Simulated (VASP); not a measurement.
Runs of VASP 6.6.1 on As. The structure is that of space group Pm-3m (No. 221), or close to it. The cells are those of the table. This isn't the form of As at room conditions, which is rhombohedral.

| level | potentials or basis | cell | k mesh | cutoff (eV) | second try | share of exact exchange | gap on the mesh (eV) | pressure (GPa) |
| --- | --- | --- | --- | --- | --- | --- | --- | --- |
| B3LYP | VASP PAW PBE potentials, release 64 (As) | a = 2.704 Å, 1 atom | 5 × 5 × 5 | 450 | not_converged | 0.2 | none | 6.0 |
| PBEsol-based global hybrid with 25 % exact exchange | VASP PAW PBE potentials, release 64 (As) | a = 2.681 Å, 1 atom | 5 × 5 × 5 | 450 | not_converged | 0.25 | none | -0.6 |
| r2SCAN0 | VASP PAW PBE potentials, release 64 (As) | a = 2.704 Å, 1 atom | 5 × 5 × 5 | 500 | not_converged | 0.25 | none | (a) |
| PBE0 | VASP PAW PBE potentials, release 64 (As_d) | a = 2.704 Å, 1 atom | 6 × 6 × 6 | 400 | - | 0.25 | none | -1.5 |

Alike in all rows: task single point; no spin polarisation; smearing fermi-dirac 0.05 eV.

Task: Estimate the missing entries.

Result: (a) -1.6.

Caveats: all runs use coarse meshes; the PAW data sets were made with another functional, which shifts forces and pressure a little; an odd number of electrons without spin polarisation forces a metal; a magnetic or distorted state may lie lower.

A k mesh can miss the band edges, and the runs leave out spin-orbit coupling on As.

A gap of «none» marks levels without a gap at the run's occupations.

The runs don't all hold the same shells in valence.

Time and hardware: 4 timed runs behind this took 20 s to 6.5 min of wall time each, on 1 to 4 MPI ranks of various AMD EPYC and Intel Xeon processors. For example: r2SCAN0 single point, 73 s on 4 MPI ranks; B3LYP single point, 2.7 min on 4 MPI ranks; PBE0 single point, 6.5 min on one MPI rank. Launch command of the longest: `mpirun -np 1 vasp_std > vasp.out`. Each time covers all that its run computed. The hosts were shared with other jobs, which can slow a run.
